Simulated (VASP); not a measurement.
# Ag4BrCl3 (C2/m) in VASP: single point with PBE

Aim: the single point of Ag4BrCl3 with PBE.

Everything below comes from runs of VASP 6.6.1. Logs are shortened: lines on timing, memory, paths and dates and some standing lists are left out, and cuts for length are marked.

**1. The cell of the first run**

It takes space group C2/m (No. 12, monoclinic). The conventional cell has a = 13.279 Å, b = 4.016 Å, c = 6.949 Å, α = 90.00°, β = 100.06°, γ = 90.00°. Within 3.7 Å of Ag (site symmetry m) lie 4 Cl at 2.79 to 2.87 Å and 2 Br at 2.89 Å. Within 3.6 Å of Ag (site symmetry m) lie 5 Cl at 2.77 to 2.86 Å and 1 Br at 2.87 Å. Br (site symmetry 2/m) has 6 Ag at 2.87 to 2.89 Å within 3.8 Å. Within 3.6 Å of Cl (site symmetry m) lie 6 Ag at 2.77 to 2.87 Å. Within 3.7 Å of Cl (site symmetry 2/m) lie 6 Ag at 2.81 to 2.83 Å.

**2. Single point, PBE**

Input file INCAR:

```
SYSTEM = Ag4BrCl3
  PREC = Accurate
  ENCUT = 500
  EDIFF = 1E-6
  ISMEAR = 0
  SIGMA = 0.02
  LREAL = .False.
  LASPH = .True.
  NELM = 120
  ALGO = Normal
  ISIF = 2
  LWAVE = .False.
  LCHARG = .True.
  GGA = PE
  LELF = .True.
  LVHAR = .True.
  NBANDS = 46
  GGA_COMPAT = .False.
```

Input file KPOINTS:

```
regular mesh
0
Gamma
  8 8 4
  0 0 0
```

Input file POSCAR:

```
Ag4BrCl3
1.0
   -2.8395900432      2.8395900432      0.0000000000
   -2.8279381840     -5.6675282271      2.8282105208
    2.8375372661      2.8375372661      5.6735664289
Ag Br Cl
4 1 3
Direct
    0.0046789418      0.0093578836     -0.0049111691
    0.7453210582      0.4906421164      0.2549111691
    0.4995669061     -0.0008661878      0.5063880940
    0.2504330939      0.5008661878      0.7436119060
    0.3750000000      0.7500000000      0.1250000000
    0.1262249376      0.2524498752      0.3796023389
    0.8750000000      0.7500000000      0.6250000000
    0.6237750624      0.2475501248      0.8703976611
```

Potentials or basis: VASP PAW PBE potentials, release 64 (Ag, Br, Cl).

Started as:

```bash
> cat potpaw_PBE.64/Ag/POTCAR potpaw_PBE.64/Br/POTCAR potpaw_PBE.64/Cl/POTCAR > POTCAR
> mpirun -np 1 vasp_std > vasp.out
```

OUTCAR:

```text
SYSTEM = Ag4BrCl3
   PREC = Accurate
   ENCUT = 500
   EDIFF = 1E-6
   ISMEAR = 0
   LREAL = .False.
   LASPH = .True.
   NELM = 120
   ISIF = 2
   GGA = PE

 ion  position               nearest neighbor table
   1  0.005  0.009  0.995-   8 2.79   8 2.79   7 2.83   6 2.87   5 2.89   5 2.89
   2  0.745  0.491  0.255-   6 2.79   6 2.79   7 2.83   8 2.87   5 2.89   5 2.89
   3  0.500  0.999  0.506-   8 2.77   7 2.81   7 2.81   6 2.86   6 2.86   5 2.87
   4  0.250  0.501  0.744-   6 2.77   7 2.81   7 2.81   8 2.86   8 2.86   5 2.87
   5  0.375  0.750  0.125-   3 2.87   4 2.87   1 2.89   2 2.89   1 2.89   2 2.89
   6  0.126  0.252  0.380-   4 2.77   2 2.79   2 2.79   3 2.86   3 2.86   1 2.87
   7  0.875  0.750  0.625-   3 2.81   4 2.81   3 2.81   4 2.81   2 2.83   1 2.83
   8  0.624  0.248  0.870-   3 2.77   1 2.79   1 2.79   4 2.86   4 2.86   2 2.87

  LATTYP: Found a base centered monoclinic cell.
 ALAT       =    13.2793447912
 B/A-ratio  =     0.3024085009
 C/A-ratio  =     0.5233155122
 COS(beta)  =    -0.1746855083

  Lattice vectors:

 A1 = (  -5.6675282272,  -2.8279381839,   2.8282105208)
 A2 = (  -2.8279381840,  -5.6675282271,   2.8282105208)
 A3 = (   2.8375372661,   2.8375372661,   5.6735664289)

Analysis of symmetry for initial positions (statically):
=====================================================================
 Subroutine PRICEL returns:
 Original cell was already a primitive cell.

 Routine SETGRP: Setting up the symmetry group for a
 base centered monoclinic supercell.

 Subroutine GETGRP returns: Found  4 space group operations
 (whereof  2 operations were pure point group operations)
 out of a pool of  4 trial point group operations.

The static configuration has the point symmetry C_1h.
 The point group associated with its full space group is C_2h.

Analysis of symmetry for dynamics (positions and initial velocities):
=====================================================================
 Subroutine PRICEL returns:
 Original cell was already a primitive cell.

 Routine SETGRP: Setting up the symmetry group for a
 base centered monoclinic supercell.

 Subroutine GETGRP returns: Found  4 space group operations
 (whereof  2 operations were pure point group operations)
 out of a pool of  4 trial point group operations.

The dynamic configuration has the point symmetry C_1h.
 The point group associated with its full space group is C_2h.

 Subroutine INISYM returns: Found  4 space group operations
 (whereof  2 operations are pure point group operations),
 and found     1 'primitive' translations

----------------------------------------------------------------------------------------

                                     Primitive cell

  volume of cell :     182.4434

  direct lattice vectors                    reciprocal lattice vectors
    -2.839590043  2.839590043  0.000000000    -0.220234093  0.131929418  0.044164074
    -2.827938184 -5.667528227  2.828210521    -0.088304675 -0.088304675  0.088328148
     2.837537266  2.837537266  5.673566429     0.044018910  0.044018910  0.132225367

  length of vectors
     4.015786751  6.936633573  6.949287121     0.260497395  0.152961737  0.146146764

  position of ions in fractional coordinates (direct lattice)
     0.004678942  0.009357884  0.995088831
     0.745321058  0.490642116  0.254911169
     0.499566906  0.999133812  0.506388094
     0.250433094  0.500866188  0.743611906
     0.375000000  0.750000000  0.125000000
     0.126224938  0.252449875  0.379602339
     0.875000000  0.750000000  0.625000000
     0.623775062  0.247550125  0.870397661

  ion indices of the primitive-cell ions
   primitive index   ion index
                 1           1
                 2           2
                 3           3
                 4           4
                 5           5
                 6           6
                 7           7
                 8           8

----------------------------------------------------------------------------------------

 KPOINTS: regular mesh

Automatic generation of k-mesh.
 Grid dimensions read from file:
 generate k-points for:    8    8    4

 Generating k-lattice:

  Cartesian coordinates                     Fractional coordinates (reciprocal lattice)
    -0.027529262  0.016491177  0.005520509     0.125000000 -0.000000000  0.000000000
    -0.011038084 -0.011038084  0.011041018     0.000000000  0.125000000  0.000000000
     0.011004728  0.011004728  0.033056342     0.000000000  0.000000000  0.250000000

  Length of vectors
     0.032562174  0.019120217  0.036536691

  Shift w.r.t. Gamma in fractional coordinates (k-lattice)
     0.000000000  0.000000000  0.000000000

 Subroutine IBZKPT returns following result:
 ===========================================

 Found     78 irreducible k-points:

 Following reciprocal coordinates:
            Coordinates               Weight
  0.000000  0.000000  0.000000      1.000000
  0.125000  0.000000 -0.000000      4.000000
  0.250000  0.000000 -0.000000      4.000000
  0.375000  0.000000 -0.000000      4.000000
  0.500000  0.000000 -0.000000      2.000000
  0.000000  0.125000  0.000000      2.000000
[... 16 lines left out ...]
  0.125000  0.000000  0.250000      4.000000
  0.250000  0.000000  0.250000      4.000000
 [... further k-points ...]
   k-points           NKPTS =     78   k-points in BZ     NKDIM =     78   number of bands    NBANDS=     46
   number of dos      NEDOS =    301   number of ions     NIONS =      8
   total plane-waves  NPLWV =  87480
   dimension x,y,z NGX =    30 NGY =   54 NGZ =   54
   dimension x,y,z NGXF=    60 NGYF=  108 NGZF=  108
   ions per type =               4   1   3
   NGX,Y,Z   is equivalent  to a cutoff of  12.42, 12.94, 12.92 a.u.
   NGXF,Y,Z  is equivalent  to a cutoff of  24.84, 25.88, 25.84 a.u.
 SYSTEM =  Ag4BrCl3
   PREC   = accura    normal or accurate (medium, high low for compatibility)
   ISTART =      0    job   : 0-new  1-cont  2-samecut
   ICHARG =      2    charge: 1-file 2-atom 10-const
   ISPIN  =      1    spin polarized calculation?
   LNONCOLLINEAR =      F non collinear calculations
   LSORBIT =      F    spin-orbit coupling
   LASPH  =      T    aspherical Exc in radial PAW
   ENCUT  =  500.0 eV  36.75 Ry    6.06 a.u.   7.32 12.65 12.67*2*pi/ulx,y,z
   NELM   =    120;   NELMIN=  2; NELMDL= -5     # of ELM steps
   EDIFF  = 0.1E-05   stopping-criterion for ELM
   LREAL  =      F    real-space projection
   EDIFFG = 0.1E-04   stopping-criterion for IOM
   NSW    =      0    number of steps for IOM
   IBRION =     -1    ionic relax: 0-MD 1-quasi-New 2-CG
   NFREE  =      0    steps in history (QN), initial steepest desc. (CG)
   ISIF   =      2    stress and relaxation
   ISYM   =      2    0-nonsym 1-usesym 2-fastsym
   POTIM  = 0.5000    time-step for ionic-motion
   TEBEG  =    0.0;   TEEND  =   0.0 temperature during run
   PSTRESS=    0.0 pullay stress
   NELECT =      72.0000    total number of electrons
   NUPDOWN=      -1.0000    fix difference up-down
   EMIN   =  10.00;   EMAX   =-10.00  energy-range for DOS
   EFERMI =   0.00;   METHOD = LEGACY
   ISMEAR =     0;   SIGMA  =   0.02  broadening in eV -4-tet -1-fermi 0-gaus
   EFERMI_NEDOS =   21; number of points for ismear=-14 and -15
   IALGO  =     38    algorithm
   IMIX   =      4    mixing-type and parameters
     AMIX     =   0.40;   BMIX     =  1.00
     AMIX_MAG =   1.60;   BMIX_MAG =  1.00
  volume/ion in A,a.u.               =      22.81       153.90
  Fermi-wavevector in a.u.,A,eV,Ry     =   1.200816  2.269212 19.619029  1.441958
  Thomas-Fermi vector in A             =   2.336641
   LORBIT       =      0    0 simple, 1 ext, 2 COOP (PROOUT), +10 PAW based schemes
   GGA     = PE    functional components
   LHFCALC =     F    Hartree Fock is set to
   AEXX    =    0.0000 exact exchange contribution
   IVDW    =     0    specifies the selected vdW correction
   LEPSILON=     F    determine dielectric tensor
   LRPA    =     F    only Hartree local field effects (RPA)
 non-spin polarized calculation
 Gauss-broadening in eV      SIGMA  =   0.02
  energy-cutoff  :      500.00
  volume of cell :      182.44
 maximum number of plane-waves:      4657
 NGX is ok and might be reduce to    30

 number of electron      72.0000002 magnetization

 Free energy of the ion-electron system (eV)
  ---------------------------------------------------
  ext. energy  EPLUGINS =         0.00000000
  ---------------------------------------------------
  free energy    TOTEN  =       -21.19601111 eV

  energy without entropy =      -21.19601111  energy(sigma->0) =      -21.19601111

 E-fermi :   3.3808     XC(G=0):  -9.7285

 val. band max:        3.2936160549   @ k =   0.0000   0.5000   0.0000
 cond. band min:       4.1246551456   @ k =   0.0000   0.0000   0.0000
 fundamental gap:      0.8310390907
 Fermi energy:         3.3808065587

 k-point     1 :       0.0000    0.0000    0.0000
  band No.  band energies     occupation
      1     -11.6094      2.00000
      2     -11.2647      2.00000
      3     -11.2211      2.00000
      4     -11.1176      2.00000
      5      -1.6469      2.00000
      6      -1.1041      2.00000
[... 38 lines left out ...]
     45      10.7656      0.00000
     46      11.1217      0.00000

 k-point     2 :       0.1250    0.0000   -0.0000
  band No.  band energies     occupation
      1     -11.5712      2.00000
      2     -11.2579      2.00000
      3     -11.2170      2.00000
      4     -11.1086      2.00000
      5      -1.5268      2.00000
      6      -1.1528      2.00000
[... 38 lines left out ...]
     45      11.0989      0.00000
     46      11.1177      0.00000

 k-point     3 :       0.2500    0.0000   -0.0000
  band No.  band energies     occupation
      1     -11.4725      2.00000
      2     -11.2446      2.00000
      3     -11.2060      2.00000
      4     -11.0887      2.00000
      5      -1.2379      2.00000
      6      -1.1117      2.00000
[... 1018 lines left out ...]
     45      11.1796      0.00000
     46      11.3598      0.00000

 k-point    24 :       0.2500    0.0000    0.2500
  band No.  band energies     occupation
      1     -11.4306      2.00000
      2     -11.2776      2.00000
      3     -11.2069      2.00000
      4     -11.1005      2.00000
      5      -1.2249      2.00000
      6      -1.0715      2.00000
[... 38 lines left out ...]
     45      11.0394      0.00000
     46      11.0948      0.00000

 [... further k-points ...]

------------------------ aborting loop because EDIFF is reached ----------------------------------------

  FORCE on cell =-STRESS in cart. coord.  units (eV):
  Direction    XX          YY          ZZ          XY          YZ          ZX
  --------------------------------------------------------------------------------------
  -------------------------------------------------------------------------------------
  Total       -0.1180746     -0.1180746     -0.1212278      0.0004768     -0.0005749     -0.0005748
  in kB       -1.0369050     -1.0369050     -1.0645954      0.0041870     -0.0050483     -0.0050478
  external PRESSURE =      -1.0461351 kB  Pullay stress =       0.0000000 kB

 VOLUME and BASIS-vectors are now :
 -----------------------------------------------------------------------------
  energy-cutoff  :      500.00
  volume of cell :      182.44
      direct lattice vectors                 reciprocal lattice vectors
    -2.839590043  2.839590043  0.000000000    -0.220234093  0.131929418  0.044164074
    -2.827938184 -5.667528227  2.828210521    -0.088304675 -0.088304675  0.088328148
     2.837537266  2.837537266  5.673566429     0.044018910  0.044018910  0.132225367

 POSITION                                       TOTAL-FORCE (eV/Angst)
 -----------------------------------------------------------------------------------
      2.78385      2.78385      5.67217        -0.001768     -0.001768     -0.000952
     -2.78059      0.05900      2.83389         0.001768      0.001768      0.000952
     -2.80716     -2.80716      5.69879         0.000907      0.000907      0.002214
     -0.01752     -0.01752      5.63549        -0.000907     -0.000907     -0.002214
     -2.83111     -2.83111      2.83035        -0.000000     -0.000000     -0.000000
      0.00480      0.00480      2.86768        -0.000972     -0.000972      0.001640
     -2.83213      0.00746      5.66714        -0.000000     -0.000000     -0.000000
     -0.00154      2.83805      5.63838         0.000972      0.000972     -0.001640
 -----------------------------------------------------------------------------------
    total drift:                               -0.000000      0.000000      0.000000

  FREE ENERGIE OF THE ION-ELECTRON SYSTEM (eV)
  ---------------------------------------------------
  free  energy   TOTEN  =       -21.1960111100 eV

  energy  without entropy=      -21.1960111100  energy(sigma->0) =      -21.19601111
```

Wall time 21 min (1 thread of Intel Xeon 8259CL, shared host); peak memory 0.63 GiB.

Results:

- Free energy: -21.1960 eV
- Pressure: -0.1 GPa
- Band gap on the k mesh: 0.83 eV

Forces in eV/Å, atoms in the order of the input:
```
Ag  -0.002 -0.002 -0.001
Ag   0.002  0.002  0.001
Ag   0.001  0.001  0.002
Ag  -0.001 -0.001 -0.002
Br   0.000  0.000  0.000
Cl  -0.001 -0.001  0.002
Cl   0.000  0.000  0.000
Cl   0.001  0.001 -0.002
```
